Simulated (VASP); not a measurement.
# Cd3HgTe4 (P-43m) in VASP: single point with r2SCAN

Aim: the single point of Cd3HgTe4 with r2SCAN.

All numbers are computed with VASP 6.6.1; they aren't measurements. Logs are shortened: lines on timing, memory, paths and dates and some standing lists are left out, and cuts for length are marked.

## Step 1: The cell of the first run

The structure is cubic, space group P-43m (No. 215). The conventional cell has a = 6.690 Å, b = 6.690 Å, c = 6.690 Å, α = 90.00°, β = 90.00°, γ = 90.00°. Within 3.8 Å of Cd (site symmetry -42m) lie 4 Te at 2.89 Å. Within 3.8 Å of Te (site symmetry 3m) lie 3 Cd at 2.89 Å and 1 Hg at 2.90 Å. Within 3.8 Å of Hg (site symmetry -43m) lie 4 Te at 2.90 Å.

## Step 2: Single point, r2SCAN (37.43 Å³/atom)

POSCAR

```
Cd3HgTe4
1.0
    6.6900718702      0.0000000000      0.0000000000
    0.0000000000      6.6900718702      0.0000000000
    0.0000000000      0.0000000000      6.6900718702
Cd Te Hg
3 4 1
Direct
    0.5000000000      0.0000000000      0.0000000000
    0.0000000000      0.5000000000      0.0000000000
    0.0000000000      0.0000000000      0.5000000000
    0.7506753028      0.2493246972      0.2493246972
    0.2493246972      0.7506753028      0.2493246972
    0.2493246972      0.2493246972      0.7506753028
    0.7506753028      0.7506753028      0.7506753028
    0.5000000000      0.5000000000      0.5000000000
```

INCAR.step1

```
SYSTEM = Cd3HgTe4
PREC = Accurate
ENCUT = 520
ISMEAR = 0
SIGMA = 0.01
LREAL = .False.
LASPH = .True.
NELM = 80
NBANDS = 46
GGA = PE
ALGO = Normal
EDIFF = 1E-4
LWAVE = .True.
LCHARG = .False.
```

INCAR.step2

```
SYSTEM = Cd3HgTe4
PREC = Accurate
ENCUT = 520
EDIFF = 1E-6
ISMEAR = 0
SIGMA = 0.01
LREAL = .False.
LASPH = .True.
NELM = 80
ALGO = Normal
ISIF = 2
LWAVE = .False.
LCHARG = .True.
METAGGA = R2SCAN
LMIXTAU = .True.
LELF = .True.
LVHAR = .True.
NBANDS = 46
ISTART = 1
```

KPOINTS

```
Automatic mesh
0
Gamma
  4 4 4
  0 0 0
```

Potentials or basis: VASP PAW PBE potentials, release 64 (Cd, Te, Hg).

Command:

```sh
$ cat potpaw_PBE.64/Cd/POTCAR potpaw_PBE.64/Te/POTCAR potpaw_PBE.64/Hg/POTCAR > POTCAR
$ cp INCAR.step1 INCAR
$ mpirun -np 1 vasp_std > vasp.out
$ cp INCAR.step2 INCAR
$ mpirun -np 1 vasp_std > vasp.out
```

OUTCAR:

```text
SYSTEM = Cd3HgTe4
   PREC = Accurate
   ENCUT = 520
   EDIFF = 1E-6
   ISMEAR = 0
   LREAL = .False.
   LASPH = .True.
   NELM = 80
   ISIF = 2
   METAGGA = R2SCAN
   ISTART = 1

 ion  position               nearest neighbor table
   1  0.500  0.000  0.000-   4 2.89   5 2.89   6 2.89   7 2.89
   2  0.000  0.500  0.000-   4 2.89   5 2.89   6 2.89   7 2.89
   3  0.000  0.000  0.500-   4 2.89   5 2.89   6 2.89   7 2.89
   4  0.751  0.249  0.249-   1 2.89   2 2.89   3 2.89   8 2.90
   5  0.249  0.751  0.249-   1 2.89   2 2.89   3 2.89   8 2.90
   6  0.249  0.249  0.751-   1 2.89   2 2.89   3 2.89   8 2.90
   7  0.751  0.751  0.751-   1 2.89   2 2.89   3 2.89   8 2.90
   8  0.500  0.500  0.500-   4 2.90   5 2.90   6 2.90   7 2.90

  LATTYP: Found a simple cubic cell.
 ALAT       =     6.6900718702

  Lattice vectors:

 A1 = (   6.6900718702,   0.0000000000,   0.0000000000)
 A2 = (   0.0000000000,   6.6900718702,   0.0000000000)
 A3 = (   0.0000000000,   0.0000000000,   6.6900718702)

Analysis of symmetry for initial positions (statically):
=====================================================================
 Subroutine PRICEL returns:
 Original cell was already a primitive cell.

 Routine SETGRP: Setting up the symmetry group for a
 simple cubic supercell.

 Subroutine GETGRP returns: Found 24 space group operations
 (whereof 24 operations were pure point group operations)
 out of a pool of 48 trial point group operations.

The static configuration has the point symmetry T_d .

Analysis of symmetry for dynamics (positions and initial velocities):
=====================================================================
 Subroutine PRICEL returns:
 Original cell was already a primitive cell.

 Routine SETGRP: Setting up the symmetry group for a
 simple cubic supercell.

 Subroutine GETGRP returns: Found 24 space group operations
 (whereof 24 operations were pure point group operations)
 out of a pool of 48 trial point group operations.

The dynamic configuration has the point symmetry T_d .

 Subroutine INISYM returns: Found 24 space group operations
 (whereof 24 operations are pure point group operations),
 and found     1 'primitive' translations

----------------------------------------------------------------------------------------

                                     Primitive cell

  volume of cell :     299.4280

  direct lattice vectors                    reciprocal lattice vectors
     6.690071870  0.000000000  0.000000000     0.149475225  0.000000000  0.000000000
     0.000000000  6.690071870  0.000000000     0.000000000  0.149475225  0.000000000
     0.000000000  0.000000000  6.690071870     0.000000000  0.000000000  0.149475225

  length of vectors
     6.690071870  6.690071870  6.690071870     0.149475225  0.149475225  0.149475225

  position of ions in fractional coordinates (direct lattice)
     0.500000000  0.000000000  0.000000000
     0.000000000  0.500000000  0.000000000
     0.000000000  0.000000000  0.500000000
     0.750675303  0.249324697  0.249324697
     0.249324697  0.750675303  0.249324697
     0.249324697  0.249324697  0.750675303
     0.750675303  0.750675303  0.750675303
     0.500000000  0.500000000  0.500000000

  ion indices of the primitive-cell ions
   primitive index   ion index
                 1           1
                 2           2
                 3           3
                 4           4
                 5           5
                 6           6
                 7           7
                 8           8

----------------------------------------------------------------------------------------

 KPOINTS: Automatic mesh

Automatic generation of k-mesh.
 Grid dimensions read from file:
 generate k-points for:    4    4    4

 Generating k-lattice:

  Cartesian coordinates                     Fractional coordinates (reciprocal lattice)
     0.037368806  0.000000000  0.000000000     0.250000000  0.000000000  0.000000000
     0.000000000  0.037368806  0.000000000     0.000000000  0.250000000  0.000000000
     0.000000000  0.000000000  0.037368806     0.000000000  0.000000000  0.250000000

  Length of vectors
     0.037368806  0.037368806  0.037368806

  Shift w.r.t. Gamma in fractional coordinates (k-lattice)
     0.000000000  0.000000000  0.000000000

 Subroutine IBZKPT returns following result:
 ===========================================

 Found     10 irreducible k-points:

 Following reciprocal coordinates:
            Coordinates               Weight
  0.000000  0.000000  0.000000      1.000000
  0.250000  0.000000  0.000000      6.000000
  0.500000  0.000000  0.000000      3.000000
  0.250000  0.250000  0.000000     12.000000
  0.500000  0.250000  0.000000     12.000000
  0.500000  0.500000  0.000000      3.000000
  0.250000  0.250000  0.250000      8.000000
  0.500000  0.250000  0.250000     12.000000
  0.500000  0.500000  0.250000      6.000000
  0.500000  0.500000  0.500000      1.000000
   k-points           NKPTS =     10   k-points in BZ     NKDIM =     10   number of bands    NBANDS=     46
   number of dos      NEDOS =    301   number of ions     NIONS =      8
   total plane-waves  NPLWV = 125000
   dimension x,y,z NGX =    50 NGY =   50 NGZ =   50
   dimension x,y,z NGXF=   100 NGYF=  100 NGZF=  100
   ions per type =               3   4   1
   NGX,Y,Z   is equivalent  to a cutoff of  12.42, 12.42, 12.42 a.u.
   NGXF,Y,Z  is equivalent  to a cutoff of  24.85, 24.85, 24.85 a.u.
 SYSTEM =  Cd3HgTe4
   PREC   = accura    normal or accurate (medium, high low for compatibility)
   ISTART =      1    job   : 0-new  1-cont  2-samecut
   ICHARG =      0    charge: 1-file 2-atom 10-const
   ISPIN  =      1    spin polarized calculation?
   LNONCOLLINEAR =      F non collinear calculations
   LSORBIT =      F    spin-orbit coupling
   LASPH  =      T    aspherical Exc in radial PAW
   ENCUT  =  520.0 eV  38.22 Ry    6.18 a.u.  12.44 12.44 12.44*2*pi/ulx,y,z
   NELM   =     80;   NELMIN=  2; NELMDL=  0     # of ELM steps
   EDIFF  = 0.1E-05   stopping-criterion for ELM
   LREAL  =      F    real-space projection
   EDIFFG = 0.1E-04   stopping-criterion for IOM
   NSW    =      0    number of steps for IOM
   IBRION =     -1    ionic relax: 0-MD 1-quasi-New 2-CG
   NFREE  =      0    steps in history (QN), initial steepest desc. (CG)
   ISIF   =      2    stress and relaxation
   ISYM   =      2    0-nonsym 1-usesym 2-fastsym
   POTIM  = 0.5000    time-step for ionic-motion
   TEBEG  =    0.0;   TEEND  =   0.0 temperature during run
   PSTRESS=    0.0 pullay stress
   NELECT =      72.0000    total number of electrons
   NUPDOWN=      -1.0000    fix difference up-down
   EMIN   =  10.00;   EMAX   =-10.00  energy-range for DOS
   EFERMI =   0.00;   METHOD = LEGACY
   ISMEAR =     0;   SIGMA  =   0.01  broadening in eV -4-tet -1-fermi 0-gaus
   EFERMI_NEDOS =   21; number of points for ismear=-14 and -15
   IALGO  =     38    algorithm
   IMIX   =      4    mixing-type and parameters
     AMIX     =   0.40;   BMIX     =  1.00
     AMIX_MAG =   1.60;   BMIX_MAG =  1.00
  volume/ion in A,a.u.               =      37.43       252.58
  Fermi-wavevector in a.u.,A,eV,Ry     =   1.018017  1.923773 14.100505  1.036358
  Thomas-Fermi vector in A             =   2.151450
   LORBIT       =      0    0 simple, 1 ext, 2 COOP (PROOUT), +10 PAW based schemes
   METAGGA = R2SCAN    functional components
   LHFCALC =     F    Hartree Fock is set to
   AEXX    =    0.0000 exact exchange contribution
   IVDW    =     0    specifies the selected vdW correction
   LEPSILON=     F    determine dielectric tensor
   LRPA    =     F    only Hartree local field effects (RPA)
 non-spin polarized calculation
 Gauss-broadening in eV      SIGMA  =   0.01
  energy-cutoff  :      520.00
  volume of cell :      299.43
 maximum number of plane-waves:      8121
 NGX is ok and might be reduce to    50
   NGX = 25   NGY = 25   NGZ = 25

 number of electron      71.9999992 magnetization

 Free energy of the ion-electron system (eV)
  ---------------------------------------------------
  ext. energy  EPLUGINS =         0.00000000
  ---------------------------------------------------
  free energy    TOTEN  =      -214.96485767 eV

  energy without entropy =     -214.96485767  energy(sigma->0) =     -214.96485767

 E-fermi :   1.5014     XC(G=0):  -8.7084

 val. band max:        1.4171518452   @ k =   0.0000   0.0000   0.0000
 cond. band min:       1.9299323206   @ k =   0.0000   0.0000   0.0000
 fundamental gap:      0.5127804754
 Fermi energy:         1.5014396492

 k-point     1 :       0.0000    0.0000    0.0000
  band No.  band energies     occupation
      1      -9.7629      2.00000
      2      -9.2859      2.00000
      3      -9.2859      2.00000
      4      -9.2859      2.00000
      5      -6.9331      2.00000
      6      -6.9331      2.00000
[... 38 lines left out ...]
     45       6.4171      0.00000
     46       6.4171      0.00000

 k-point     2 :       0.2500    0.0000    0.0000
  band No.  band energies     occupation
      1      -9.6935      2.00000
      2      -9.3529      2.00000
      3      -9.2864      2.00000
      4      -9.2864      2.00000
      5      -6.9249      2.00000
      6      -6.9249      2.00000
[... 38 lines left out ...]
     45       6.9296      0.00000
     46       6.9296      0.00000

 k-point     3 :       0.5000    0.0000    0.0000
  band No.  band energies     occupation
      1      -9.5476      2.00000
      2      -9.4965      2.00000
      3      -9.2870      2.00000
      4      -9.2870      2.00000
      5      -6.9088      2.00000
      6      -6.9088      2.00000
[... 332 lines left out ...]
     45       7.1854      0.00000
     46       7.2499      0.00000

 k-point    10 :       0.5000    0.5000    0.5000
  band No.  band energies     occupation
      1      -9.4421      2.00000
      2      -9.3852      2.00000
      3      -9.3852      2.00000
      4      -9.3852      2.00000
      5      -6.9202      2.00000
      6      -6.9202      2.00000
[... 38 lines left out ...]
     45       6.9981      0.00000
     46       6.9981      0.00000

------------------------ aborting loop because EDIFF is reached ----------------------------------------

  FORCE on cell =-STRESS in cart. coord.  units (eV):
  Direction    XX          YY          ZZ          XY          YZ          ZX
  --------------------------------------------------------------------------------------
  -------------------------------------------------------------------------------------
  Total       -3.6946858     -3.6946858     -3.6946858     -0.0000000      0.0000000     -0.0000000
  in kB      -19.7695028    -19.7695028    -19.7695028     -0.0000000      0.0000000     -0.0000000
  external PRESSURE =     -19.7695028 kB  Pullay stress =       0.0000000 kB

 VOLUME and BASIS-vectors are now :
 -----------------------------------------------------------------------------
  energy-cutoff  :      520.00
  volume of cell :      299.43
      direct lattice vectors                 reciprocal lattice vectors
     6.690071870  0.000000000  0.000000000     0.149475225  0.000000000  0.000000000
     0.000000000  6.690071870  0.000000000     0.000000000  0.149475225  0.000000000
     0.000000000  0.000000000  6.690071870     0.000000000  0.000000000  0.149475225

 POSITION                                       TOTAL-FORCE (eV/Angst)
 -----------------------------------------------------------------------------------
      3.34504      0.00000      0.00000         0.000000      0.000000      0.000000
      0.00000      3.34504      0.00000         0.000000      0.000000      0.000000
      0.00000      0.00000      3.34504         0.000000     -0.000000      0.000000
      5.02207      1.66800      1.66800         0.000786     -0.000786     -0.000786
      1.66800      5.02207      1.66800        -0.000786      0.000786     -0.000786
      1.66800      1.66800      5.02207        -0.000786     -0.000786      0.000786
      5.02207      5.02207      5.02207         0.000786      0.000786      0.000786
      3.34504      3.34504      3.34504         0.000000      0.000000     -0.000000
 -----------------------------------------------------------------------------------
    total drift:                               -0.000000     -0.000000     -0.000000

  FREE ENERGIE OF THE ION-ELECTRON SYSTEM (eV)
  ---------------------------------------------------
  free  energy   TOTEN  =      -214.9648576745 eV

  energy  without entropy=     -214.9648576745  energy(sigma->0) =     -214.96485767
```

Wall time 12 min (1 thread of Intel Xeon Platinum 8259CL at 2.50GHz (Skylake/Cascade Lake), shared host); peak memory 0.46 GiB.

What came out:

```yaml
Free_energy: -214.9649 eV
Pressure: -2.0 GPa
Band_gap_on_the_k_mesh: 0.51 eV
```

Levels at points of the mesh, in eV from the valence-band top:
```csv
k point,band 32,band 33,band 34,band 35,band 36,band 37,band 38,band 39,band 40,band 41
"(0.00, 0.00, 0.00)",-1.66,-1.66,0.00,0.00,0.00,0.51,2.35,2.98,2.98,3.05
"(0.50, 0.00, 0.00)",-1.96,-1.03,-1.03,-0.90,-0.90,2.47,3.01,3.67,3.71,3.98
"(0.50, 0.50, 0.00)",-1.84,-0.82,-0.73,-0.67,-0.67,2.45,3.24,3.24,3.30,5.44
"(0.50, 0.50, 0.50)",-0.74,-0.74,-0.60,-0.60,-0.60,1.14,2.05,2.05,2.05,5.51
```

Caveat: the PAW data sets were made with another functional, which shifts forces and pressure a little; spin-orbit coupling is left out, which moves the levels of the heavy elements.
